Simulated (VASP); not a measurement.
# Ga2SbN3 (P6/mmm) in VASP: notebook

Ga2SbN3 is run at these levels: PBE; tasks: single point.

All numbers are computed with VASP 6.6.1; they aren't measurements. Logs are shortened: lines on timing, memory, paths and dates and some standing lists are left out, and cuts for length are marked.

### Step 1. The cell of the first run

It takes space group P6/mmm (No. 191, hexagonal). Conventional cell: a = 4.526 Å, b = 4.526 Å, c = 8.193 Å, α = 90.00°, β = 90.00°, γ = 120.00°. Within 3.6 Å of Ga (site symmetry 6mm) lie 1 Sb at 2.72 Å and 1 Ga at 2.75 Å and 6 N at 3.54 Å. Within 3.0 Å of Sb (site symmetry 6/mmm) lie 6 N at 2.26 Å and 2 Ga at 2.72 Å. N (site symmetry mmm) has 2 Sb at 2.26 Å and 4 N at 2.26 Å within 3.0 Å.

The cell was generated, and may not be a known phase.

### Step 2. Single point, PBE

File INCAR:

```
SYSTEM = Ga2SbN3
  PREC = Accurate
  ENCUT = 600
  EDIFF = 1E-6
  ISMEAR = 0
  SIGMA = 0.15
  LREAL = .False.
  LASPH = .True.
  NELM = 120
  ALGO = Normal
  ISIF = 2
  LWAVE = .False.
  LCHARG = .False.
  GGA = PE
  NBANDS = 32
  GGA_COMPAT = .False.
```

File KPOINTS:

```
Automatic mesh
0
Gamma
  3 3 2
  0 0 0
```

File POSCAR:

```
Ga2SbN3
1.0
    4.5262336097      0.0000000032      0.0000000000
   -2.2631168076      3.9198332879      0.0000000000
    0.0000000000      0.0000000000      8.1926394680
Ga Sb N
2 1 3
Direct
    0.0000000000      0.0000000000      0.8320814309
    0.0000000000      0.0000000000      0.1679185691
    0.0000000000      0.0000000000      0.5000000000
    0.5000000000      0.0000000000      0.5000000000
    0.0000000000      0.5000000000      0.5000000000
    0.5000000000      0.5000000000      0.5000000000
```

Potentials or basis: VASP PAW PBE potentials, release 64 (Ga_d, Sb, N).

Command:

```
$ cat potpaw_PBE.64/Ga_d/POTCAR potpaw_PBE.64/Sb/POTCAR potpaw_PBE.64/N/POTCAR > POTCAR
$ mpirun -np 1 vasp_std > vasp.out
```

OUTCAR:

```text
SYSTEM = Ga2SbN3
   PREC = Accurate
   ENCUT = 600
   EDIFF = 1E-6
   ISMEAR = 0
   LREAL = .False.
   LASPH = .True.
   NELM = 120
   ISIF = 2
   GGA = PE

 ion  position               nearest neighbor table
   1  0.000  0.000  0.832-   3 2.72   2 2.75
   2  0.000  0.000  0.168-   3 2.72   1 2.75
   3  0.000  0.000  0.500-   4 2.26   4 2.26   5 2.26   5 2.26   6 2.26   6 2.26   1 2.72   2 2.72

   4  0.500  0.000  0.500-   3 2.26   3 2.26
   5  0.000  0.500  0.500-   3 2.26   3 2.26
   6  0.500  0.500  0.500-   3 2.26   3 2.26

  LATTYP: Found a hexagonal cell.
 ALAT       =     4.5262336097
 C/A-ratio  =     1.8100346059

  Lattice vectors:

 A1 = (   4.5262336097,   0.0000000032,   0.0000000000)
 A2 = (  -2.2631168076,   3.9198332879,   0.0000000000)
 A3 = (   0.0000000000,   0.0000000000,   8.1926394680)

Analysis of symmetry for initial positions (statically):
=====================================================================
 Subroutine PRICEL returns:
 Original cell was already a primitive cell.

 Routine SETGRP: Setting up the symmetry group for a
 hexagonal supercell.

 Subroutine GETGRP returns: Found 24 space group operations
 (whereof 24 operations were pure point group operations)
 out of a pool of 24 trial point group operations.

The static configuration has the point symmetry D_6h.

Analysis of symmetry for dynamics (positions and initial velocities):
=====================================================================
 Subroutine PRICEL returns:
 Original cell was already a primitive cell.

 Routine SETGRP: Setting up the symmetry group for a
 hexagonal supercell.

 Subroutine GETGRP returns: Found 24 space group operations
 (whereof 24 operations were pure point group operations)
 out of a pool of 24 trial point group operations.

The dynamic configuration has the point symmetry D_6h.

 Subroutine INISYM returns: Found 24 space group operations
 (whereof 24 operations are pure point group operations),
 and found     1 'primitive' translations

----------------------------------------------------------------------------------------

                                     Primitive cell

  volume of cell :     145.3545

  direct lattice vectors                    reciprocal lattice vectors
     4.526233610  0.000000003  0.000000000     0.220934244  0.127556445  0.000000000
    -2.263116808  3.919833288  0.000000000    -0.000000000  0.255112890  0.000000000
     0.000000000  0.000000000  8.192639468     0.000000000  0.000000000  0.122060784

  length of vectors
     4.526233610  4.526233610  8.192639468     0.255112890  0.255112890  0.122060784

  position of ions in fractional coordinates (direct lattice)
     0.000000000  0.000000000  0.832081431
     0.000000000  0.000000000  0.167918569
     0.000000000  0.000000000  0.500000000
     0.500000000  0.000000000  0.500000000
     0.000000000  0.500000000  0.500000000
     0.500000000  0.500000000  0.500000000

  ion indices of the primitive-cell ions
   primitive index   ion index
                 1           1
                 2           2
                 3           3
                 4           4
                 5           5
                 6           6

----------------------------------------------------------------------------------------

 KPOINTS: Automatic mesh

Automatic generation of k-mesh.
 Grid dimensions read from file:
 generate k-points for:    3    3    2

 Generating k-lattice:

  Cartesian coordinates                     Fractional coordinates (reciprocal lattice)
     0.073644748  0.042518815  0.000000000     0.333333333  0.000000000  0.000000000
    -0.000000000  0.085037630  0.000000000     0.000000000  0.333333333  0.000000000
     0.000000000  0.000000000  0.061030392     0.000000000  0.000000000  0.500000000

  Length of vectors
     0.085037630  0.085037630  0.061030392

  Shift w.r.t. Gamma in fractional coordinates (k-lattice)
     0.000000000  0.000000000  0.000000000

 Subroutine IBZKPT returns following result:
 ===========================================

 Found      6 irreducible k-points:

 Following reciprocal coordinates:
            Coordinates               Weight
  0.000000  0.000000  0.000000      1.000000
  0.333333  0.000000  0.000000      6.000000
  0.333333  0.333333  0.000000      2.000000
  0.000000  0.000000  0.500000      1.000000
  0.333333  0.000000  0.500000      6.000000
  0.333333  0.333333  0.500000      2.000000
   k-points           NKPTS =      6   k-points in BZ     NKDIM =      6   number of bands    NBANDS=     32
   number of dos      NEDOS =    301   number of ions     NIONS =      6
   total plane-waves  NPLWV =  90720
   dimension x,y,z NGX =    36 NGY =   36 NGZ =   70
   dimension x,y,z NGXF=    72 NGYF=   72 NGZF=  140
   ions per type =               2   1   3
   NGX,Y,Z   is equivalent  to a cutoff of  13.22, 13.22, 14.20 a.u.
   NGXF,Y,Z  is equivalent  to a cutoff of  26.45, 26.45, 28.41 a.u.
 SYSTEM =  Ga2SbN3
   PREC   = accura    normal or accurate (medium, high low for compatibility)
   ISTART =      0    job   : 0-new  1-cont  2-samecut
   ICHARG =      2    charge: 1-file 2-atom 10-const
   ISPIN  =      1    spin polarized calculation?
   LNONCOLLINEAR =      F non collinear calculations
   LSORBIT =      F    spin-orbit coupling
   LASPH  =      T    aspherical Exc in radial PAW
   ENCUT  =  600.0 eV  44.10 Ry    6.64 a.u.   9.04  9.04 16.36*2*pi/ulx,y,z
   NELM   =    120;   NELMIN=  2; NELMDL= -5     # of ELM steps
   EDIFF  = 0.1E-05   stopping-criterion for ELM
   LREAL  =      F    real-space projection
   EDIFFG = 0.1E-04   stopping-criterion for IOM
   NSW    =      0    number of steps for IOM
   IBRION =     -1    ionic relax: 0-MD 1-quasi-New 2-CG
   NFREE  =      0    steps in history (QN), initial steepest desc. (CG)
   ISIF   =      2    stress and relaxation
   ISYM   =      2    0-nonsym 1-usesym 2-fastsym
   POTIM  = 0.5000    time-step for ionic-motion
   TEBEG  =    0.0;   TEEND  =   0.0 temperature during run
   PSTRESS=    0.0 pullay stress
   NELECT =      46.0000    total number of electrons
   NUPDOWN=      -1.0000    fix difference up-down
   EMIN   =  10.00;   EMAX   =-10.00  energy-range for DOS
   EFERMI =   0.00;   METHOD = LEGACY
   ISMEAR =     0;   SIGMA  =   0.15  broadening in eV -4-tet -1-fermi 0-gaus
   EFERMI_NEDOS =   21; number of points for ismear=-14 and -15
   IALGO  =     38    algorithm
   IMIX   =      4    mixing-type and parameters
     AMIX     =   0.40;   BMIX     =  1.00
     AMIX_MAG =   1.60;   BMIX_MAG =  1.00
  volume/ion in A,a.u.               =      24.23       163.48
  Fermi-wavevector in a.u.,A,eV,Ry     =   1.115624  2.108224 16.934051  1.244618
  Thomas-Fermi vector in A             =   2.252231
   LORBIT       =      0    0 simple, 1 ext, 2 COOP (PROOUT), +10 PAW based schemes
   GGA     = PE    functional components
   LHFCALC =     F    Hartree Fock is set to
   AEXX    =    0.0000 exact exchange contribution
   IVDW    =     0    specifies the selected vdW correction
   LEPSILON=     F    determine dielectric tensor
   LRPA    =     F    only Hartree local field effects (RPA)
 non-spin polarized calculation
 Gauss-broadening in eV      SIGMA  =   0.15
  energy-cutoff  :      600.00
  volume of cell :      145.35
 maximum number of plane-waves:      4911
   NGX = 19   NGY = 19   NGZ = 33

 number of electron      46.0000004 magnetization

 Free energy of the ion-electron system (eV)
  ---------------------------------------------------
  ext. energy  EPLUGINS =         0.00000000
  ---------------------------------------------------
  free energy    TOTEN  =       -21.94625629 eV

  energy without entropy =      -21.80677474  energy(sigma->0) =      -21.87651551

 E-fermi :   1.9666     XC(G=0):  -8.1932

 val. band max:        1.9110444523   @ k =   0.3333   0.3333   0.5000
 cond. band min:       2.0709026805   @ k =   0.0000   0.0000   0.5000
 fundamental gap:      0.1598582283
 Fermi energy:         1.9666490091

 k-point     1 :       0.0000    0.0000    0.0000
  band No.  band energies     occupation
      1     -14.2531      2.00000
      2     -13.2980      2.00000
      3     -13.2616      2.00000
      4     -13.2616      2.00000
      5     -13.2509      2.00000
      6     -13.2509      2.00000
[... 24 lines left out ...]
     31       5.7645      0.00000
     32       6.9707      0.00000

 k-point     2 :       0.3333    0.0000    0.0000
  band No.  band energies     occupation
      1     -13.5006      2.00000
      2     -13.2667      2.00000
      3     -13.2611      2.00000
      4     -13.2579      2.00000
      5     -13.2510      2.00000
      6     -13.2478      2.00000
[... 24 lines left out ...]
     31       5.6357      0.00000
     32       7.5009      0.00000

 k-point     3 :       0.3333    0.3333    0.0000
  band No.  band energies     occupation
      1     -13.3362      2.00000
      2     -13.2591      2.00000
      3     -13.2591      2.00000
      4     -13.2486      2.00000
      5     -13.2486      2.00000
      6     -13.2456      2.00000
[... 24 lines left out ...]
     31       5.8474      0.00000
     32       7.7893      0.00000

 k-point     4 :       0.0000    0.0000    0.5000
  band No.  band energies     occupation
      1     -14.2481      2.00000
      2     -13.3247      2.00000
      3     -13.2615      2.00000
      4     -13.2615      2.00000
      5     -13.2510      2.00000
      6     -13.2510      2.00000
[... 24 lines left out ...]
     31       6.7529      0.00000
     32       8.1644      0.00000

 k-point     5 :       0.3333    0.0000    0.5000
  band No.  band energies     occupation
      1     -13.4562      2.00000
      2     -13.3235      2.00000
      3     -13.2617      2.00000
      4     -13.2579      2.00000
      5     -13.2511      2.00000
      6     -13.2478      2.00000
[... 24 lines left out ...]
     31       7.4264      0.00000
     32       8.2722      0.00000

 k-point     6 :       0.3333    0.3333    0.5000
  band No.  band energies     occupation
      1     -13.3229      2.00000
      2     -13.2589      2.00000
      3     -13.2589      2.00000
      4     -13.2488      2.00000
      5     -13.2488      2.00000
      6     -13.2411      2.00000
[... 24 lines left out ...]
     31       8.4975      0.00000
     32       8.6609      0.00000

------------------------ aborting loop because EDIFF is reached ----------------------------------------

  FORCE on cell =-STRESS in cart. coord.  units (eV):
  Direction    XX          YY          ZZ          XY          YZ          ZX
  --------------------------------------------------------------------------------------
  -------------------------------------------------------------------------------------
  Total       -0.2518496     -0.2518496      0.4920217     -0.0000000      0.0000000      0.0000000
  in kB       -2.7760256     -2.7760256      5.4233353     -0.0000000      0.0000000      0.0000000
  external PRESSURE =      -0.0429053 kB  Pullay stress =       0.0000000 kB

 VOLUME and BASIS-vectors are now :
 -----------------------------------------------------------------------------
  energy-cutoff  :      600.00
  volume of cell :      145.35
      direct lattice vectors                 reciprocal lattice vectors
     4.526233610  0.000000003  0.000000000     0.220934244  0.127556445  0.000000000
    -2.263116808  3.919833288  0.000000000    -0.000000000  0.255112890  0.000000000
     0.000000000  0.000000000  8.192639468     0.000000000  0.000000000  0.122060784

 POSITION                                       TOTAL-FORCE (eV/Angst)
 -----------------------------------------------------------------------------------
      0.00000      0.00000      6.81694        -0.000000     -0.000000     -0.054690
      0.00000      0.00000      1.37570         0.000000      0.000000      0.054690
      0.00000      0.00000      4.09632        -0.000000     -0.000000      0.000000
      2.26312      0.00000      4.09632        -0.000000     -0.000000      0.000000
     -1.13156      1.95992      4.09632        -0.000000     -0.000000      0.000000
      1.13156      1.95992      4.09632        -0.000000     -0.000000      0.000000
 -----------------------------------------------------------------------------------
    total drift:                                0.000000     -0.000000      0.000000

  FREE ENERGIE OF THE ION-ELECTRON SYSTEM (eV)
  ---------------------------------------------------
  free  energy   TOTEN  =       -21.9462562867 eV

  energy  without entropy=      -21.8067747397  energy(sigma->0) =      -21.87651551
```

It took 50 s on 1 thread of Intel Xeon 8481C, shared host; peak memory 0.3 GiB.

Results:

```
Free energy            : -21.9463 eV
Pressure               : 0.0 GPa
Largest force          : 0.055 eV/Å
Band gap on the k mesh : zero (bands 23 and 24 overlap by 1.30 eV)
```

Forces on the atoms (eV/Å):
```
Ga   0.000  0.000 -0.055
Ga   0.000  0.000  0.055
Sb   0.000  0.000  0.000
N    0.000  0.000  0.000
N    0.000  0.000  0.000
N    0.000  0.000  0.000
```

Caveat: the k points lie up to 0.53 Å⁻¹ apart, too coarse for converged energies and pressures of a metal; spin-orbit coupling is left out, which moves the levels of the heavy elements.

(Part 1 of 2 ends here.)

The gap in the log of VASP goes by the Fermi energy; the results here count the filled bands.